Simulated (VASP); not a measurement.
# PtSe2: single point with PBE+D3(BJ)

PtSe2, a slab with vacuum:

```
CELL_PARAMETERS angstrom
3.56592 0.00000 0.00000
-1.78296 3.08818 0.00000
0.00000 0.00000 32.00000
ATOMIC_POSITIONS crystal
Pt 0.00000 0.00000 0.50000
Se 0.33333 0.66667 0.54710
Se 0.33333 0.66667 0.45290
```

* Program: VASP 6.6.1
* Task: single point
* Functional: PBE
* Dispersion: D3(BJ)
* Potentials or basis: VASP PAW PBE potentials, release 64 (Pt, Se)
* Cutoff: 400 eV
* k mesh: 15 × 15 × 1
* Occupations: gaussian, width 0.1 eV
* Spin: no spin polarisation
* Dipole correction: yes
* Further INCAR settings: ALGO = Normal; EDIFF = 1e-06; NBANDS = 18; NELMDL = -8

| Property | Result |
| --- | --- |
| Band gap on the k mesh | zero (band 11 reaches -2.15 eV, above the bottom of band 12 at -3.12 eV) |
| Dispersion energy per atom | -0.311 eV |

Levels at points of the mesh, in eV from the Fermi level:
```csv
k point,band 9,band 10,band 11,band 12,band 13,band 14
"(0.00, 0.00, 0.00)",-1.78,0.66,0.66,0.88,0.88,2.84
```

Run time: 4.1 min on 1 thread of Intel Xeon 8259CL, on a shared host, peak memory 0.42 GiB.

Caveat: spin-orbit coupling is left out, which moves the levels of the heavy elements.
